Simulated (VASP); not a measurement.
# PbS (Fm-3m) in VASP: a series of runs

PbS is run at these levels: PBE+D3(BJ); tasks: single point.

Program: VASP 6.6.1. These are calculated values, not measurements. Logs are shortened: lines on timing, memory, paths and dates and some standing lists are left out, and cuts for length are marked.

**1. The cell of the first run**

The structure is cubic, space group Fm-3m (No. 225). Conventional cell: a = 5.934 Å, b = 5.934 Å, c = 5.934 Å, α = 90.00°, β = 90.00°, γ = 90.00°. Within 3.9 Å of Pb (site symmetry m-3m) lie 6 S at 2.97 Å. Within 3.9 Å of S (site symmetry m-3m) lie 6 Pb at 2.97 Å.

**2. Single point, PBE+D3(BJ)**

File INCAR:

```
PREC = Accurate ; ENCUT = 500
EDIFF = 1E-6 ; ISMEAR = 0
SIGMA = 0.02 ; LREAL = F
LASPH = T ; NELM = 120
ALGO = Normal ; ISIF = 2
LWAVE = F ; LCHARG = T
GGA = PE ; IVDW = 12
LELF = T ; LVHAR = T
NBANDS = 17 ; GGA_COMPAT = F
```

File KPOINTS:

```
regular mesh
0
Gamma
  10 10 10
```

File POSCAR:

```
PbS
1.0
    0.0000000000      2.9672171070      2.9672171070
    2.9672171070      0.0000000000      2.9672171070
    2.9672171070      2.9672171070      0.0000000000
Pb S
1 1
Direct
    0.5000000000      0.5000000000      0.5000000000
    0.0000000000      0.0000000000      0.0000000000
```

Potentials or basis: VASP PAW PBE potentials, release 64 (Pb_d, S).

On the command line:

```bash
$ cat potpaw_PBE.64/Pb_d/POTCAR potpaw_PBE.64/S/POTCAR > POTCAR
$ mpirun -np 1 vasp_std > vasp.out
```

OUTCAR:

```text
PREC = Accurate
   ENCUT = 500
   EDIFF = 1E-6
   ISMEAR = 0
   LREAL = F
   LASPH = T
   NELM = 120
   ISIF = 2
   GGA = PE
   IVDW = 12
 IVDW          = 12

 ion  position               nearest neighbor table
   1  0.500  0.500  0.500-   2 2.97   2 2.97   2 2.97   2 2.97   2 2.97   2 2.97
   2  0.000  0.000  0.000-   1 2.97   1 2.97   1 2.97   1 2.97   1 2.97   1 2.97

  LATTYP: Found a face centered cubic cell.
 ALAT       =     5.9344342140

  Lattice vectors:

 A1 = (   0.0000000000,   2.9672171070,   2.9672171070)
 A2 = (   2.9672171070,   0.0000000000,   2.9672171070)
 A3 = (   2.9672171070,   2.9672171070,   0.0000000000)

Analysis of symmetry for initial positions (statically):
=====================================================================
 Subroutine PRICEL returns:
 Original cell was already a primitive cell.

 Routine SETGRP: Setting up the symmetry group for a
 face centered cubic supercell.

 Subroutine GETGRP returns: Found 48 space group operations
 (whereof 48 operations were pure point group operations)
 out of a pool of 48 trial point group operations.

The static configuration has the point symmetry O_h .

Analysis of symmetry for dynamics (positions and initial velocities):
=====================================================================
 Subroutine PRICEL returns:
 Original cell was already a primitive cell.

 Routine SETGRP: Setting up the symmetry group for a
 face centered cubic supercell.

 Subroutine GETGRP returns: Found 48 space group operations
 (whereof 48 operations were pure point group operations)
 out of a pool of 48 trial point group operations.

The dynamic configuration has the point symmetry O_h .

 Subroutine INISYM returns: Found 48 space group operations
 (whereof 48 operations are pure point group operations),
 and found     1 'primitive' translations

----------------------------------------------------------------------------------------

                                     Primitive cell

  volume of cell :      52.2490

  direct lattice vectors                    reciprocal lattice vectors
     0.000000000  2.967217107  2.967217107    -0.168508061  0.168508061  0.168508061
     2.967217107  0.000000000  2.967217107     0.168508061 -0.168508061  0.168508061
     2.967217107  2.967217107  0.000000000     0.168508061  0.168508061 -0.168508061
[... 80 lines left out ...]
   LSORBIT =      F    spin-orbit coupling
   LASPH  =      T    aspherical Exc in radial PAW
   ENCUT  =  500.0 eV  36.75 Ry    6.06 a.u.   7.65  7.65  7.65*2*pi/ulx,y,z
   NELM   =    120;   NELMIN=  2; NELMDL= -5     # of ELM steps
   EDIFF  = 0.1E-05   stopping-criterion for ELM
   LREAL  =      F    real-space projection
   EDIFFG = 0.1E-04   stopping-criterion for IOM
   NSW    =      0    number of steps for IOM
   IBRION =     -1    ionic relax: 0-MD 1-quasi-New 2-CG
   NFREE  =      0    steps in history (QN), initial steepest desc. (CG)
   ISIF   =      2    stress and relaxation
   ISYM   =      2    0-nonsym 1-usesym 2-fastsym
   POTIM  = 0.5000    time-step for ionic-motion
   TEBEG  =    0.0;   TEEND  =   0.0 temperature during run
   PSTRESS=    0.0 pullay stress
   NELECT =      20.0000    total number of electrons
   NUPDOWN=      -1.0000    fix difference up-down
   EMIN   =  10.00;   EMAX   =-10.00  energy-range for DOS
   EFERMI =   0.00;   METHOD = LEGACY
   ISMEAR =     0;   SIGMA  =   0.02  broadening in eV -4-tet -1-fermi 0-gaus
   EFERMI_NEDOS =   21; number of points for ismear=-14 and -15
   IALGO  =     38    algorithm
   IMIX   =      4    mixing-type and parameters
     AMIX     =   0.40;   BMIX     =  1.00
     AMIX_MAG =   1.60;   BMIX_MAG =  1.00
  volume/ion in A,a.u.               =      26.12       176.30
  Fermi-wavevector in a.u.,A,eV,Ry     =   1.188663  2.246248 19.223948  1.412920
  Thomas-Fermi vector in A             =   2.324788
   LORBIT       =      0    0 simple, 1 ext, 2 COOP (PROOUT), +10 PAW based schemes
   GGA     = PE    functional components
   LHFCALC =     F    Hartree Fock is set to
   AEXX    =    0.0000 exact exchange contribution
   IVDW    =    12    specifies the selected vdW correction
   LEPSILON=     F    determine dielectric tensor
   LRPA    =     F    only Hartree local field effects (RPA)
 non-spin polarized calculation
 Gauss-broadening in eV      SIGMA  =   0.02
  energy-cutoff  :      500.00
  volume of cell :       52.25
 maximum number of plane-waves:      1363
   NGX = 15   NGY = 15   NGZ = 15

 number of electron      19.9999998 magnetization

 Free energy of the ion-electron system (eV)
  ---------------------------------------------------
  ext. energy  EPLUGINS =         0.00000000
  ---------------------------------------------------
  free energy    TOTEN  =        -8.75658387 eV

  energy without entropy =       -8.75658387  energy(sigma->0) =       -8.75658387

 E-fermi :   5.9187     XC(G=0):  -9.6752

 val. band max:        5.8023760448   @ k =   0.5000   0.0000   0.0000
 cond. band min:       6.1715965820   @ k =   0.5000   0.0000   0.0000
 fundamental gap:      0.3692205372
 Fermi energy:         5.9187359706

 k-point     1 :       0.0000    0.0000    0.0000
  band No.  band energies     occupation
      1     -11.0190      2.00000
      2     -11.0190      2.00000
      3     -11.0190      2.00000
      4     -11.0024      2.00000
      5     -11.0024      2.00000
      6      -7.7805      2.00000
[... 457 lines left out ...]
      4     -10.9735      2.00000
      5     -10.9687      2.00000
      6      -6.5343      2.00000
[... 9 lines left out ...]
     16      16.8343      0.00000
     17      17.4218      0.00000

 [... further k-points ...]

------------------------ aborting loop because EDIFF is reached ----------------------------------------

 Edisp (eV)   -0.69335

 E8    (eV) :    -0.3122

  FORCE on cell =-STRESS in cart. coord.  units (eV):
  Direction    XX          YY          ZZ          XY          YZ          ZX
  --------------------------------------------------------------------------------------
  -------------------------------------------------------------------------------------
  Total      -0.02864    -0.02864    -0.02864    -0.00000    -0.00000     0.00000
  in kB      -0.87818    -0.87818    -0.87818    -0.00000    -0.00000     0.00000
  external pressure =       -0.88 kB  Pullay stress =        0.00 kB

 VOLUME and BASIS-vectors are now :
 -----------------------------------------------------------------------------
  energy-cutoff  :      500.00
  volume of cell :       52.25
      direct lattice vectors                 reciprocal lattice vectors
     0.000000000  2.967217107  2.967217107    -0.168508061  0.168508061  0.168508061
     2.967217107  0.000000000  2.967217107     0.168508061 -0.168508061  0.168508061
     2.967217107  2.967217107  0.000000000     0.168508061  0.168508061 -0.168508061

 POSITION                                       TOTAL-FORCE (eV/Angst)
 -----------------------------------------------------------------------------------
      2.96722      2.96722      2.96722         0.000000      0.000000      0.000000
      0.00000      0.00000      0.00000        -0.000000     -0.000000     -0.000000
 -----------------------------------------------------------------------------------
    total drift:                                0.000000     -0.000000      0.000000

  FREE ENERGIE OF THE ION-ELECTRON SYSTEM (eV)
  ---------------------------------------------------
  free  energy   TOTEN  =        -9.4499343671 eV

  energy  without entropy=       -9.4499343671  energy(sigma->0) =       -9.44993437
```

OSZICAR:

```text
N       E                     dE             d eps       ncg     rms          rms(c)
DAV:   1     0.149822485270E+03    0.14982E+03   -0.95792E+03  1606   0.121E+03
DAV:   2     0.198573337060E+01   -0.14784E+03   -0.14221E+03  1736   0.307E+02
DAV:   3    -0.896215756601E+01   -0.10948E+02   -0.10790E+02  2094   0.863E+01
DAV:   4    -0.923199392039E+01   -0.26984E+00   -0.26951E+00  1966   0.150E+01
DAV:   5    -0.924095740412E+01   -0.89635E-02   -0.89625E-02  2239   0.272E+00    0.460E+00
DAV:   6    -0.875267973408E+01    0.48828E+00   -0.13758E+00  2530   0.798E+00    0.325E+00
DAV:   7    -0.875322680096E+01   -0.54707E-03   -0.14431E-01  1938   0.190E+00    0.187E+00
DAV:   8    -0.875688877301E+01   -0.36620E-02   -0.16409E-02  1910   0.139E+00    0.254E-01
DAV:   9    -0.875639001359E+01    0.49876E-03   -0.33289E-03  2502   0.508E-01    0.866E-02
DAV:  10    -0.875657484932E+01   -0.18484E-03   -0.37002E-04  1898   0.118E-01    0.558E-02
DAV:  11    -0.875658302129E+01   -0.81720E-05   -0.63593E-05  2237   0.873E-02    0.179E-02
DAV:  12    -0.875658387492E+01   -0.85363E-06   -0.43740E-06  2056   0.204E-02
   1 F= -.94499344E+01 E0= -.94499344E+01  d E =-.899593E-19
```

It used 25 s of CPU time on 1 thread of Intel(R) Xeon(R) Processor (Emerald Rapids) (shared host).

Results:

| Item | Value |
| --- | --- |
| Free energy | -9.4499 eV |
| Pressure | -0.1 GPa |
| Band gap on the k mesh | 0.37 eV |
| Dispersion energy per atom | -0.347 eV |

Levels at points of the mesh, in eV from the valence-band top:
| k point | band 7 | band 8 | band 9 | band 10 | band 11 | band 12 | band 13 | band 14 |
| --- | --- | --- | --- | --- | --- | --- | --- | --- |
| (0.00, 0.00, 0.00) | -6.04 | -2.16 | -2.16 | -2.16 | 5.21 | 5.21 | 5.21 | 6.74 |
| (0.50, 0.00, 0.00) | -8.84 | -1.77 | -1.77 | 0.00 | 0.37 | 1.97 | 1.97 | 8.66 |
| (0.50, 0.50, 0.00) | -7.20 | -5.18 | -3.43 | -3.43 | 3.87 | 5.57 | 5.68 | 5.68 |

Caveat: spin-orbit coupling is left out, which moves the levels of the heavy elements.

**3. Single point, PBE+D3(BJ)**

This run uses another cell than the first one, of 26.68 Å³/atom.

File INCAR:

```
ALGO = Normal
EDIFF = 1E-6
ENCUT = 500
GGA = PE
GGA_COMPAT = False
ISIF = 2
ISMEAR = 0
IVDW = 12
LASPH = True
LCHARG = False
LREAL = False
LWAVE = False
NBANDS = 17
NELM = 120
PREC = Accurate
SIGMA = 0.1
```

File KPOINTS:

```
k-points
0
Gamma
  6 6 6
```

File POSCAR:

```
PbS
1.0
    0.0000000000      2.9880867000      2.9880867000
    2.9880867000      0.0000000000      2.9880867000
    2.9880867000      2.9880867000      0.0000000000
Pb S
1 1
Direct
    0.5000000000      0.5000000000      0.5000000000
    0.0000000000      0.0000000000      0.0000000000
```

Potentials or basis: VASP PAW PBE potentials, release 64 (Pb_d, S).

On the command line:

```bash
$ cat potpaw_PBE.64/Pb_d/POTCAR potpaw_PBE.64/S/POTCAR > POTCAR
$ mpirun -np 1 vasp_std > vasp.out
```

OUTCAR:

```text
EDIFF = 1E-6
   ENCUT = 500
   GGA = PE
   ISIF = 2
   ISMEAR = 0
   IVDW = 12
   LASPH = True
   LREAL = False
   NELM = 120
   PREC = Accurate
 IVDW          = 12

 ion  position               nearest neighbor table
   1  0.500  0.500  0.500-   2 2.99   2 2.99   2 2.99   2 2.99   2 2.99   2 2.99
   2  0.000  0.000  0.000-   1 2.99   1 2.99   1 2.99   1 2.99   1 2.99   1 2.99

  LATTYP: Found a face centered cubic cell.
 ALAT       =     5.9761734000

  Lattice vectors:

 A1 = (   0.0000000000,   2.9880867000,   2.9880867000)
 A2 = (   2.9880867000,   0.0000000000,   2.9880867000)
 A3 = (   2.9880867000,   2.9880867000,   0.0000000000)

Analysis of symmetry for initial positions (statically):
=====================================================================
 Subroutine PRICEL returns:
 Original cell was already a primitive cell.

 Routine SETGRP: Setting up the symmetry group for a
 face centered cubic supercell.

 Subroutine GETGRP returns: Found 48 space group operations
 (whereof 48 operations were pure point group operations)
 out of a pool of 48 trial point group operations.

[... 149 lines left out ...]
  free energy    TOTEN  =        -8.76880723 eV

  energy without entropy =       -8.76879255  energy(sigma->0) =       -8.76879989

 E-fermi :   5.7266     XC(G=0):  -9.5776

 val. band max:        5.5039102757   @ k =   0.5000   0.0000   0.0000
 cond. band min:       5.9492550980   @ k =   0.5000   0.0000   0.0000
 fundamental gap:      0.4453448222
 Fermi energy:         5.7265826832

 k-point     1 :       0.0000    0.0000    0.0000
  band No.  band energies     occupation
      1     -11.2594      2.00000
      2     -11.2594      2.00000
      3     -11.2594      2.00000
      4     -11.2424      2.00000
      5     -11.2424      2.00000
      6      -7.8694      2.00000
[... 297 lines left out ...]
      4     -11.2240      2.00000
      5     -11.2035      2.00000
      6      -6.2606      2.00000
[... 9 lines left out ...]
     16      17.3052      0.00000
     17      17.8077      0.00000

------------------------ aborting loop because EDIFF is reached ----------------------------------------

 Edisp (eV)   -0.67878

 E8    (eV) :    -0.3058

  FORCE on cell =-STRESS in cart. coord.  units (eV):
  Direction    XX          YY          ZZ          XY          YZ          ZX
  --------------------------------------------------------------------------------------
  -------------------------------------------------------------------------------------
  Total      -0.42165    -0.42165    -0.42165    -0.00000     0.00000     0.00000
  in kB     -12.66069   -12.66069   -12.66069    -0.00000     0.00000     0.00000
  external pressure =      -12.66 kB  Pullay stress =        0.00 kB

 VOLUME and BASIS-vectors are now :
 -----------------------------------------------------------------------------
  energy-cutoff  :      500.00
  volume of cell :       53.36
      direct lattice vectors                 reciprocal lattice vectors
     0.000000000  2.988086700  2.988086700    -0.167331155  0.167331155  0.167331155
     2.988086700  0.000000000  2.988086700     0.167331155 -0.167331155  0.167331155
     2.988086700  2.988086700  0.000000000     0.167331155  0.167331155 -0.167331155

 POSITION                                       TOTAL-FORCE (eV/Angst)
 -----------------------------------------------------------------------------------
      2.98809      2.98809      2.98809         0.000000     -0.000000      0.000000
      0.00000      0.00000      0.00000        -0.000000      0.000000     -0.000000
 -----------------------------------------------------------------------------------
    total drift:                                0.000000     -0.000000      0.000000

  FREE ENERGIE OF THE ION-ELECTRON SYSTEM (eV)
  ---------------------------------------------------
  free  energy   TOTEN  =        -9.4475902646 eV

  energy  without entropy=       -9.4475755856  energy(sigma->0) =       -9.44758293
```

stdout:

```text
POSCAR found type information on POSCAR PbS
 POSCAR found :  2 types and       2 ions
 scaLAPACK will be used
 LDA part: xc-table for (Slater+PW92), standard interpolation
 POSCAR, INCAR and KPOINTS ok, starting setup
 FFT: planning ... GRIDC
 FFT: planning ... GRID_SOFT
 FFT: planning ... GRID
 WAVECAR not read
 entering main loop
```

Wall time 16 s (1 thread of Intel Xeon 8481C, shared host); peak memory 0.18 GiB.

What came out:

- Free energy: -9.4476 eV
- Pressure: -1.3 GPa
- Band gap on the k mesh: 0.45 eV
- Dispersion energy per atom: -0.339 eV

Levels at points of the mesh, in eV from the valence-band top:
| k point | band 6 | band 7 | band 8 | band 9 | band 10 | band 11 | band 12 | band 13 | band 14 | band 15 |
| --- | --- | --- | --- | --- | --- | --- | --- | --- | --- | --- |
| (0.00, 0.00, 0.00) | -13.37 | -6.05 | -2.04 | -2.04 | -2.04 | 5.17 | 5.17 | 5.17 | 6.81 | 6.81 |
| (0.50, 0.00, 0.00) | -12.19 | -8.69 | -1.67 | -1.67 | 0.00 | 0.45 | 2.04 | 2.04 | 8.66 | 10.18 |
| (0.50, 0.50, 0.00) | -11.79 | -7.15 | -4.98 | -3.27 | -3.27 | 3.99 | 5.52 | 5.62 | 5.62 | 11.18 |

Caveat: spin-orbit coupling is left out, which moves the levels of the heavy elements. A k mesh can miss the band edges.
